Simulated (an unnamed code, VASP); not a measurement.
Nb3Sn in VASP and in the unnamed code

```
Nb Sn
1.0
     5.30463    0.00000    0.00000
     0.00000    5.30463    0.00000
     0.00000    0.00000    5.30463
Nb Sn
6 2
Cartesian
  1.3262 0.0000 2.6523
  2.6523 3.9785 0.0000
  3.9785 0.0000 2.6523
  2.6523 1.3262 0.0000
  0.0000 2.6523 3.9785
  0.0000 2.6523 1.3262
  0.0000 0.0000 0.0000
  2.6523 2.6523 2.6523
```

Alike in both runs: functional r2SCAN; k mesh 6 × 6 × 6; occupations fermi-dirac, width 0.1 eV; no spin polarisation.

The unnamed code relaxed the structure, and its values are those at the end. VASP's run is a single point on that final structure, the one shown.

```csv
,VASP,unnamed code
version,VASP 6.6.1,unnamed code
potentials or method,"VASP PAW PBE potentials, release 64 (Nb_sv, Sn_d)",PAW plane waves
plane-wave cutoff (eV),520,500
valence electrons in the cell,106,106
```

```tsv
	VASP	unnamed code	unnamed code less VASP
gap on the k mesh at the Fermi level (eV)	none	none	-
pressure (GPa)	-0.2	0.0	+0.15
```

VASP's potentials were made for PBE, not for r2SCAN. A gap of «none» marks a metal or a gap that the smearing closes.

How long it took:

|  | VASP | unnamed code |
| --- | --- | --- |
| wall time | not given | 53 s |
| run on | 1 core | 2 threads |
| processor | Intel Xeon 6975P-C (Granite Rapids) | Arm Neoverse V2 |
| launch command | `mpirun -np 1 vasp_std > vasp.out` | `dft run input.yaml --threads 2 --pin off --max-ram 5632MiB --backend cpu --events-out ev --progress --plain --runs-dir out` |

Each time is that of a single run on a shared host, so it is rough. The unnamed code's time covers its whole relaxation, of 5 steps. The unnamed code was a development build.
